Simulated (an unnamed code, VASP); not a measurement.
GeB4P in VASP and in the unnamed code

```
CELL_PARAMETERS angstrom
3.96324 0.00000 0.00000
0.00000 3.96324 0.00000
0.00000 0.00000 5.58870
ATOMIC_POSITIONS crystal
Ge 0.00000 0.00000 0.00000
B 0.50000 0.00000 0.74904
B 0.00000 0.50000 0.25096
B 0.50000 0.00000 0.25096
B 0.00000 0.50000 0.74904
P 0.50000 0.50000 0.50000
```

Change from the starting cell: species swapped into the Mg4SiGe type (P4/mmm, No. 123).

Alike in both runs: task single point; functional PBE; k mesh 4 × 4 × 4; occupations gaussian, width 0.1 eV; no spin polarisation.

```csv
,VASP,unnamed code
version,VASP 6.6.1,unnamed code
potentials or method,"VASP PAW PBE potentials, release 64 (Ge_d, B, P)","scalar-relativistic, plane waves, PAW"
plane-wave cutoff (eV),520,420
valence electrons in the cell,31,31
```

```csv
,VASP,unnamed code,unnamed code less VASP
gap on the k mesh at the Fermi level (eV),none,none,-
pressure (GPa),-19.5,-19.4,+0.03
"traceless stress, the component that is largest in VASP (GPa)",1.76,1.75,-0.006
rms of the force components (eV/Å),0.128,0.127,-0.0014
```

Atom by atom the forces differ by 0.001 eV/Å (rms over components). A gap of «none» marks a metal or a gap that the smearing closes. The functional is the same, so the differences come from potentials, cutoffs and numerics.

The k mesh is coarse, so the values compare programs but aren't converged.

Run times:

|  | VASP | unnamed code |
| --- | --- | --- |
| wall time | not given | 3 s |
| run on | 1 core | 1 thread |
| processor | Intel Xeon Platinum 8559C (Emerald Rapids) | Arm Neoverse V1 |
| launch command | `mpirun -np 1 vasp_std > vasp.out` | `dft run input.yaml --threads 1 --pin off --max-ram 2560MiB --backend cpu --events-out ev --progress --plain --runs-dir out` |

Each time is that of a single run on a host shared with other jobs, which can slow it. A run may also have computed things that aren't shown. The unnamed code was a development build.
